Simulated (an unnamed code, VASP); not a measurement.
# LuBeSi4 in VASP and in the unnamed code

```
Lu Be Si
1.0
     3.66172    0.00000    0.00000
     0.00000    3.66172    0.00000
     0.00000    0.00000    7.35830
Lu Be Si
1 1 4
Direct
  0.00000 0.00000 0.50000
  0.50000 0.50000 0.00000
  0.00000 0.50000 0.80097
  0.50000 0.00000 0.80097
  0.00000 0.50000 0.19903
  0.50000 0.00000 0.19903
```

Alike in both runs: functional PBE; k mesh 10 × 10 × 6; occupations gaussian, width 0.1 eV; no spin polarisation.

The unnamed code relaxed the structure, and its values are those at the end. VASP's run is a single point on that final structure, the one shown.

|  | VASP | unnamed code |
| --- | --- | --- |
| version | VASP 6.6.1 | unnamed code |
| potentials or method | VASP PAW PBE potentials, release 64 (Lu, Be, Si) | scalar-relativistic, plane waves, PAW |
| plane-wave cutoff (eV) | 520 | 420 |
| valence electrons in the cell | 43 | 43 |

VASP gave:

```
gap on the k mesh at the Fermi level (eV) : none
pressure (GPa)                            : 0.1
rms of the force components (eV/Å)        : 0.008
```

Q: Estimate the unnamed code's values.

A: gap on the k mesh at the Fermi level (eV): none; pressure (GPa): 0.0; rms of the force components (eV/Å): 0.001.

A gap of «none» marks a metal or a gap that the smearing closes.

Spin-orbit coupling is off throughout.

Cost of the runs:

|  | VASP | unnamed code |
| --- | --- | --- |
| wall time | not given | 65 s |
| run on | 1 core | 1 thread |
| processor | Intel Xeon Platinum 8488C (Sapphire Rapids) | Intel Xeon 6975P-C (Granite Rapids) |
| launch command | `mpirun -np 1 vasp_std > vasp.out` | `dft run input.yaml --threads 1 --pin off --max-ram 2560MiB --backend cpu --events-out ev --progress --plain --runs-dir out` |

Each time is that of a single run on a host shared with other jobs, which can slow it. The unnamed code's time covers its whole relaxation, of 6 steps. The unnamed code was a development build.
